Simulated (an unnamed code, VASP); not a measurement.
## One calculation of InSb, two programs

```
CELL_PARAMETERS angstrom
0.00000 3.22492 2.85631
3.22492 0.00000 2.85631
3.22492 3.22492 0.00000
ATOMIC_POSITIONS crystal
In 0.00000 0.00000 0.00000
Sb 0.50000 0.50000 0.50000
```

Alike in both runs: task single point; functional PBEsol; k mesh 14 × 14 × 14; occupations gaussian, width 0.15 eV; no spin polarisation.

|  | VASP | unnamed code |
| --- | --- | --- |
| version | VASP 6.6.1 | unnamed code |
| potentials or method | VASP PAW PBE potentials, release 64 (In_d, Sb) | scalar-relativistic, plane waves, PAW |
| plane-wave cutoff (eV) | 520 | 420 |
| valence electrons in the cell | 18 | 28 |

VASP gave:

* gap on the k mesh at the Fermi level (eV): none
* pressure (GPa): -2.0
* traceless stress, the component that is largest in VASP (GPa): 7.11

Q: Which values does the unnamed code return?

A: gap on the k mesh at the Fermi level (eV): none; pressure (GPa): -2.0; traceless stress, the component that is largest in VASP (GPa): 7.09.

VASP's potentials were made for PBE, not for PBEsol, and the unnamed code warns of the same on its side. A gap of «none» marks a metal or a gap that the smearing closes. VASP's potentials hold 18 valence electrons a cell and the unnamed code's 28, so a difference there can come from the potentials and not from the codes.

Spin-orbit coupling is off throughout.

Cost of the runs:

|  | VASP | unnamed code |
| --- | --- | --- |
| wall time | not given | 29 s |
| run on | 1 core | 1 thread |
| processor | Intel Xeon 8259CL | Arm Neoverse N1 |
| launch command | `mpirun -np 1 vasp_std > vasp.out` | `dft run input.yaml --threads 1 --pin off --max-ram 2048MiB --backend cpu --events-out ev --progress --plain --runs-dir out` |

Each run was timed once on a host shared with other jobs, which can slow it. A time includes anything else that the run computed. The unnamed code was a development build. These times show the scale of the cost.
